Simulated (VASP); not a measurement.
A run of VASP 6.6.1:

The input INCAR:

```
PREC = Accurate
ENCUT = 500
EDIFF = 1E-6
ISMEAR = 0
SIGMA = 0.05
LREAL = F
LASPH = T
NELM = 120
ALGO = Normal
ISIF = 2
LWAVE = F
LCHARG = T
GGA = PE
LELF = T
LVHAR = T
NBANDS = 15
GGA_COMPAT = F
```

The input KPOINTS:

```
Automatic mesh
0
Gamma
  6 6 6
```

File POSCAR:

```
KBr
1.0
    0.0000000000      2.9632500000      3.2925000000
    2.9632500000      0.0000000000      3.2925000000
    2.9632500000      2.9632500000      0.0000000000
K Br
1 1
Direct
    0.0000000000      0.0000000000      0.0000000000
    0.5000000000      0.5000000000      0.5000000000
```

Potentials or basis: VASP PAW PBE potentials, release 64 (K_sv, Br).

Run with:

```console
$ cat potpaw_PBE.64/K_sv/POTCAR potpaw_PBE.64/Br/POTCAR > POTCAR
$ mpirun -np 1 vasp_std > vasp.out
```

Hardware: 1 thread of Intel Xeon 8259CL (shared host).

**Question.** How long does it take, and how much memory?

**Answer.** It took 22 s on 1 thread of Intel Xeon 8259CL (shared host), peak memory 0.18 GiB. Counts: scf iterations 13, k points 30.
